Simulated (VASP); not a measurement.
# C in VASP: a series of runs, part 2 of 2

VASP 6.6.1. The steps go on from the part before.

## (4) Single point, PBE

This run uses another cell than the first one.

File INCAR:

```
PREC     = Accurate       # precision mode
ENCUT    = 520            # plane-wave cutoff, eV
EDIFF    = 1E-6           # SCF threshold, eV
ISMEAR   = 0              # smearing method
SIGMA    = 0.05           # smearing width, eV
LREAL    = False          # projectors in reciprocal space
LASPH    = True           # aspherical terms in the spheres
NELM     = 120            # most SCF steps
ALGO     = Normal         # electronic algorithm
ISIF     = 2              # what is computed and relaxed
LWAVE    = False          # write WAVECAR
LCHARG   = False          # write CHGCAR
LDIPOL   = True         
IDIPOL   = 3            
DIPOL    = 0.5 0.5 0.500
GGA      = PE             # functional
NBANDS   = 16             # bands
GGA_COMPAT= False        
NELMDL   = -8
```

File KPOINTS:

```
Automatic mesh
0
Gamma
  15 15 1
```

File POSCAR:

```
C
1.0
    2.4653738320      0.0000000000      0.0000000000
   -1.2326869160      2.1350763680      0.0000000000
    0.0000000000      0.0000000000     12.3938149880
C
4
Direct
    0.0000000000      0.0000000000      0.3631308497
    0.6666666667      0.3333333333      0.3630843291
    0.0000000000      0.0000000000      0.6368691503
    0.3333333333      0.6666666667      0.6369156709
```

Potentials or basis: VASP PAW PBE potentials, release 64 (C).

Command:

```
cat potpaw_PBE.64/C/POTCAR > POTCAR
mpirun -np 1 vasp_std > vasp.out
```

OUTCAR:

```text
PREC = Accurate
   ENCUT = 520
   EDIFF = 1E-6
   ISMEAR = 0
   LREAL = False
   LASPH = True
   NELM = 120
   ISIF = 2
   GGA = PE
   NELMDL = -8

 ion  position               nearest neighbor table
   1  0.000  0.000  0.363-   2 1.42   2 1.42   2 1.42
   2  0.667  0.333  0.363-   1 1.42   1 1.42   1 1.42
   3  0.000  0.000  0.637-   4 1.42   4 1.42   4 1.42
   4  0.333  0.667  0.637-   3 1.42   3 1.42   3 1.42

  LATTYP: Found a hexagonal cell.
 ALAT       =     2.4653738320
 C/A-ratio  =     5.0271544328

  Lattice vectors:

 A1 = (   2.4653738320,   0.0000000000,   0.0000000000)
 A2 = (  -1.2326869160,   2.1350763680,   0.0000000000)
 A3 = (   0.0000000000,   0.0000000000,  12.3938149880)

Analysis of symmetry for initial positions (statically):
=====================================================================
 Subroutine PRICEL returns:
 Original cell was already a primitive cell.

 Routine SETGRP: Setting up the symmetry group for a
 hexagonal supercell.

 Subroutine GETGRP returns: Found 12 space group operations
 (whereof 12 operations were pure point group operations)
 out of a pool of 24 trial point group operations.

The static configuration has the point symmetry D_3d.

Analysis of symmetry for dynamics (positions and initial velocities):
=====================================================================
 Subroutine PRICEL returns:
 Original cell was already a primitive cell.

 Routine SETGRP: Setting up the symmetry group for a
 hexagonal supercell.

 Subroutine GETGRP returns: Found 12 space group operations
 (whereof 12 operations were pure point group operations)
 out of a pool of 24 trial point group operations.

The dynamic configuration has the point symmetry D_3d.

 Subroutine INISYM returns: Found 12 space group operations
 (whereof 12 operations are pure point group operations),
 and found     1 'primitive' translations

----------------------------------------------------------------------------------------

                                     Primitive cell

  volume of cell :      65.2381

  direct lattice vectors                    reciprocal lattice vectors
     2.465373832  0.000000000  0.000000000     0.405617999  0.234183661  0.000000000
    -1.232686916  2.135076368  0.000000000     0.000000000  0.468367322  0.000000000
     0.000000000  0.000000000 12.393814988     0.000000000  0.000000000  0.080685406

  length of vectors
     2.465373832  2.465373832 12.393814988     0.468367322  0.468367322  0.080685406

  position of ions in fractional coordinates (direct lattice)
     0.000000000  0.000000000  0.363130850
     0.666666667  0.333333333  0.363084329
     0.000000000  0.000000000  0.636869150
     0.333333333  0.666666667  0.636915671

  ion indices of the primitive-cell ions
   primitive index   ion index
                 1           1
                 2           2
                 3           3
                 4           4

----------------------------------------------------------------------------------------

 KPOINTS: Automatic mesh

Automatic generation of k-mesh.
 Grid dimensions read from file:
 generate k-points for:   15   15    1

[... 44 lines left out ...]
 [... further k-points ...]
   k-points           NKPTS =     27   k-points in BZ     NKDIM =     27   number of bands    NBANDS=     16
   number of dos      NEDOS =    301   number of ions     NIONS =      4
   total plane-waves  NPLWV =  31104
   dimension x,y,z NGX =    18 NGY =   18 NGZ =   96
   dimension x,y,z NGXF=    36 NGYF=   36 NGZF=  192
   ions per type =               4
   NGX,Y,Z   is equivalent  to a cutoff of  12.14, 12.14, 12.88 a.u.
   NGXF,Y,Z  is equivalent  to a cutoff of  24.28, 24.28, 25.75 a.u.
 SYSTEM =  unknown system
   PREC   = accura    normal or accurate (medium, high low for compatibility)
   ISTART =      0    job   : 0-new  1-cont  2-samecut
   ICHARG =      2    charge: 1-file 2-atom 10-const
   ISPIN  =      1    spin polarized calculation?
   LNONCOLLINEAR =      F non collinear calculations
   LSORBIT =      F    spin-orbit coupling
   LASPH  =      T    aspherical Exc in radial PAW
   ENCUT  =  520.0 eV  38.22 Ry    6.18 a.u.   4.58  4.58 23.04*2*pi/ulx,y,z
   NELM   =    120;   NELMIN=  2; NELMDL= -8     # of ELM steps
   EDIFF  = 0.1E-05   stopping-criterion for ELM
   LREAL  =      F    real-space projection
   EDIFFG = 0.1E-04   stopping-criterion for IOM
   NSW    =      0    number of steps for IOM
   IBRION =     -1    ionic relax: 0-MD 1-quasi-New 2-CG
   NFREE  =      0    steps in history (QN), initial steepest desc. (CG)
   ISIF   =      2    stress and relaxation
   ISYM   =      2    0-nonsym 1-usesym 2-fastsym
   POTIM  = 0.5000    time-step for ionic-motion
   TEBEG  =    0.0;   TEEND  =   0.0 temperature during run
   PSTRESS=    0.0 pullay stress
   NELECT =      16.0000    total number of electrons
   NUPDOWN=      -1.0000    fix difference up-down
   EMIN   =  10.00;   EMAX   =-10.00  energy-range for DOS
   EFERMI =   0.00;   METHOD = LEGACY
   ISMEAR =     0;   SIGMA  =   0.05  broadening in eV -4-tet -1-fermi 0-gaus
   EFERMI_NEDOS =   21; number of points for ismear=-14 and -15
   IALGO  =     38    algorithm
   IMIX   =      4    mixing-type and parameters
     AMIX     =   0.40;   BMIX     =  1.00
     AMIX_MAG =   1.60;   BMIX_MAG =  1.00
  volume/ion in A,a.u.               =      16.31       110.06
  Fermi-wavevector in a.u.,A,eV,Ry     =   1.024742  1.936481 14.287418  1.050096
  Thomas-Fermi vector in A             =   2.158545
   LORBIT       =      0    0 simple, 1 ext, 2 COOP (PROOUT), +10 PAW based schemes
   GGA     = PE    functional components
   LHFCALC =     F    Hartree Fock is set to
   AEXX    =    0.0000 exact exchange contribution
   IVDW    =     0    specifies the selected vdW correction
   LEPSILON=     F    determine dielectric tensor
   LRPA    =     F    only Hartree local field effects (RPA)
 non-spin polarized calculation
 Gauss-broadening in eV      SIGMA  =   0.05
  energy-cutoff  :      520.00
  volume of cell :       65.24
 maximum number of plane-waves:      1790
   NGX =  9   NGY =  9   NGZ = 47

 dipolmoment           0.000000      0.000000     -0.000000 electrons x Angstroem

 number of electron      15.9999995 magnetization

 dipolmoment           0.000000      0.000000      0.000000 electrons x Angstroem

 Free energy of the ion-electron system (eV)
  ---------------------------------------------------
  ext. energy  EPLUGINS =         0.00000000
  ---------------------------------------------------
  free energy    TOTEN  =       -36.87556346 eV

  energy without entropy =      -36.87506196  energy(sigma->0) =      -36.87531271

 E-fermi :   0.5806     XC(G=0):  -6.2415

 val. band max:        0.5806098966   @ k =   0.3333   0.3333   0.0000
 cond. band min:       0.5806098968   @ k =   0.3333   0.3333   0.0000
 fundamental gap:      0.0000000002
 Fermi energy:         0.5806098968

 k-point     1 :       0.0000    0.0000    0.0000
  band No.  band energies     occupation
      1     -19.0023      2.00000
      2     -18.8644      2.00000
      3      -7.4789      2.00000
      4      -6.5592      2.00000
      5      -2.4507      2.00000
      6      -2.4507      2.00000
[... 433 lines left out ...]
      3     -12.1056      2.00000
      4     -12.0747      2.00000
      5      -8.2746      2.00000
      6      -8.2279      2.00000
[... 8 lines left out ...]
     15      12.4009      0.00000
     16      12.5167      0.00000

 [... further k-points ...]

------------------------ aborting loop because EDIFF is reached ----------------------------------------

 vacuum level on the upper side and lower side of the slab       (xc-potential included)        -0.310        -0.310

  FORCE on cell =-STRESS in cart. coord.  units (eV):
  Direction    XX          YY          ZZ          XY          YZ          ZX
  --------------------------------------------------------------------------------------
  -------------------------------------------------------------------------------------
  Total        0.2488781      0.2488781      0.3096669      0.0000000      0.0000000      0.0000000
  in kB        6.1121784      6.1121784      7.6050857      0.0000000      0.0000000      0.0000000
  external PRESSURE =       6.6098142 kB  Pullay stress =       0.0000000 kB

 VOLUME and BASIS-vectors are now :
 -----------------------------------------------------------------------------
  energy-cutoff  :      520.00
  volume of cell :       65.24
      direct lattice vectors                 reciprocal lattice vectors
     2.465373832  0.000000000  0.000000000     0.405617999  0.234183661  0.000000000
    -1.232686916  2.135076368  0.000000000     0.000000000  0.468367322  0.000000000
     0.000000000  0.000000000 12.393814988     0.000000000  0.000000000  0.080685406

 POSITION                                       TOTAL-FORCE (eV/Angst)
 -----------------------------------------------------------------------------------
      0.00000      0.00000      4.50058        -0.000000      0.000000     -0.048824
      1.23269      0.71169      4.50000         0.000000      0.000000     -0.048706
      0.00000      0.00000      7.89324         0.000000      0.000000      0.048824
     -0.00000      1.42338      7.89381         0.000000     -0.000000      0.048706
 -----------------------------------------------------------------------------------
    total drift:                                0.000000     -0.000000      0.000000

  FREE ENERGIE OF THE ION-ELECTRON SYSTEM (eV)
  ---------------------------------------------------
  free  energy   TOTEN  =       -36.8755634586 eV

  energy  without entropy=      -36.8750619568  energy(sigma->0) =      -36.87531271

 vacuum level on the upper side and lower side of the slab         4.566         4.566
```

Wall time 22 s (1 thread of Intel Xeon 8481C, shared host); peak memory 0.17 GiB.

Results:

- Free energy: -36.8756 eV
- Largest force: 0.049 eV/Å
- Band gap on the k mesh: zero (filled and empty bands touch)

Forces on the atoms (eV/Å):
```
C    0.000  0.000 -0.049
C    0.000  0.000 -0.049
C    0.000  0.000  0.049
C    0.000  0.000  0.049
```

Levels at points of the mesh, in eV from the Fermi level:
| k point | band 5 | band 6 | band 7 | band 8 | band 9 | band 10 | band 11 | band 12 |
| --- | --- | --- | --- | --- | --- | --- | --- | --- |
| (0.00, 0.00, 0.00) | -3.03 | -3.03 | -3.02 | -3.02 | 3.21 | 4.43 | 5.77 | 8.32 |

## (5) Single point, PBE

This run uses another cell than the first one.

File INCAR:

```
SYSTEM = C
ALGO = Normal ; DIPOL = 0.5 0.5 0.500
EDIFF = 1E-6 ; ENCUT = 520
GGA = PE ; GGA_COMPAT = .FALSE.
IDIPOL = 3 ; ISIF = 2
ISMEAR = 0 ; LASPH = .TRUE.
LCHARG = .FALSE. ; LDIPOL = .TRUE.
LREAL = .FALSE. ; LWAVE = .FALSE.
NBANDS = 16 ; NELM = 120
NELMDL = -8 ; PREC = Accurate
SIGMA = 0.05
```

File KPOINTS:

```
k-points
0
G
  15 15 1
  0 0 0
```

File POSCAR:

```
C
1.0
    2.4672912620      0.0000000000      0.0000000000
   -1.2336456310      2.1367369110      0.0000000000
    0.0000000000      0.0000000000     26.7939282040
C
4
Direct
    0.0000000000      0.0000000000      0.4366314908
    0.6666666667      0.3333333333      0.4366094423
    0.0000000000      0.0000000000      0.5633685092
    0.3333333333      0.6666666667      0.5633905577
```

Potentials or basis: VASP PAW PBE potentials, release 64 (C).

Command:

```
cat potpaw_PBE.64/C/POTCAR > POTCAR
mpirun -np 1 vasp_std > vasp.out
```

OUTCAR:

```text
SYSTEM = C
   EDIFF = 1E-6
   ENCUT = 520
   GGA = PE
   ISIF = 2
   ISMEAR = 0
   LASPH = .TRUE.
   LREAL = .FALSE.
   NELM = 120
   NELMDL = -8
   PREC = Accurate

 ion  position               nearest neighbor table
   1  0.000  0.000  0.437-   2 1.42   2 1.42   2 1.42
   2  0.667  0.333  0.437-   1 1.42   1 1.42   1 1.42
   3  0.000  0.000  0.563-   4 1.42   4 1.42   4 1.42
   4  0.333  0.667  0.563-   3 1.42   3 1.42   3 1.42

  LATTYP: Found a hexagonal cell.
 ALAT       =     2.4672912620
 C/A-ratio  =    10.8596535061

  Lattice vectors:

 A1 = (   2.4672912620,   0.0000000000,   0.0000000000)
 A2 = (  -1.2336456310,   2.1367369110,   0.0000000000)
 A3 = (   0.0000000000,   0.0000000000,  26.7939282040)

Analysis of symmetry for initial positions (statically):
=====================================================================
 Subroutine PRICEL returns:
 Original cell was already a primitive cell.

 Routine SETGRP: Setting up the symmetry group for a
 hexagonal supercell.

 Subroutine GETGRP returns: Found 12 space group operations
 (whereof 12 operations were pure point group operations)
[... 178 lines left out ...]
  band No.  band energies     occupation
      1     -21.6017      2.00000
      2     -21.4647      2.00000
      3     -10.0800      2.00000
      4      -9.1640      2.00000
      5      -5.0702      2.00000
      6      -5.0702      2.00000
[... 433 lines left out ...]
      3     -14.7116      2.00000
      4     -14.6809      2.00000
      5     -10.8829      2.00000
      6     -10.8366      2.00000
[... 8 lines left out ...]
     15       9.8818      0.00000
     16      10.0191      0.00000

 [... further k-points ...]

------------------------ aborting loop because EDIFF is reached ----------------------------------------

 vacuum level on the upper side and lower side of the slab       (xc-potential included)        -0.009        -0.009

  FORCE on cell =-STRESS in cart. coord.  units (eV):
  Direction    XX          YY          ZZ          XY          YZ          ZX
  --------------------------------------------------------------------------------------
  -------------------------------------------------------------------------------------
  Total        0.0361190      0.0361190      0.3071374      0.0000000      0.0000000      0.0000000
  in kB        0.4096742      0.4096742      3.4836573      0.0000000      0.0000000      0.0000000
  external PRESSURE =       1.4343352 kB  Pullay stress =       0.0000000 kB

 VOLUME and BASIS-vectors are now :
 -----------------------------------------------------------------------------
  energy-cutoff  :      520.00
  volume of cell :      141.26
      direct lattice vectors                 reciprocal lattice vectors
     2.467291262  0.000000000  0.000000000     0.405302777  0.234001667  0.000000000
    -1.233645631  2.136736911  0.000000000     0.000000000  0.468003335  0.000000000
     0.000000000  0.000000000 26.793928204     0.000000000  0.000000000  0.037321888

 POSITION                                       TOTAL-FORCE (eV/Angst)
 -----------------------------------------------------------------------------------
      0.00000      0.00000     11.69907        -0.000000      0.000000     -0.048639
      1.23365      0.71225     11.69848        -0.000000      0.000000     -0.047961
      0.00000      0.00000     15.09486         0.000000     -0.000000      0.048639
     -0.00000      1.42449     15.09545         0.000000      0.000000      0.047961
 -----------------------------------------------------------------------------------
    total drift:                                0.000000      0.000000     -0.000000

  FREE ENERGIE OF THE ION-ELECTRON SYSTEM (eV)
  ---------------------------------------------------
  free  energy   TOTEN  =       -36.8770498201 eV

  energy  without entropy=      -36.8765483182  energy(sigma->0) =      -36.87679907

 vacuum level on the upper side and lower side of the slab         2.167         2.167
```

Wall time 98 s (1 thread of Intel Xeon 8481C, shared host); peak memory 0.25 GiB.

Results:

```yaml
Free_energy: -36.8770 eV
Largest_force: 0.049 eV/Å
Band_gap_on_the_k_mesh: zero (filled and empty bands touch)
```

Forces on the atoms (eV/Å):
```
C    0.000  0.000 -0.049
C    0.000  0.000 -0.048
C    0.000  0.000  0.049
C    0.000  0.000  0.048
```

## (6) Summary

```csv
level,cell,gap on the mesh (eV),largest force (eV/Å)
PBE,"a = 2.465, b = 2.465, c = 19.394 Å, angles 90.0, 90.0, 120.0°, 4 atoms, atomic positions A",none,0.05
PBE+D3(BJ),"a = 2.467, b = 2.467, c = 27.803 Å, angles 90.0, 90.0, 120.0°, 4 atoms, atomic positions B",none,0.03
PBE,"a = 2.465, b = 2.465, c = 12.394 Å, angles 90.0, 90.0, 120.0°, 4 atoms, atomic positions A",none,0.05
PBE,"a = 2.467, b = 2.467, c = 26.794 Å, angles 90.0, 90.0, 120.0°, 4 atoms, atomic positions C",none,0.05
```

Alike in all rows: task single point; potentials or basis VASP PAW PBE potentials, release 64 (C); no spin polarisation; k mesh 15 × 15 × 1; cutoff (eV) 520; smearing gaussian 0.05 eV.

Total energies depend on the potentials used, so only differences within one code and one set of settings carry meaning.

The gap in the log of VASP goes by the Fermi energy; the results here count the filled bands.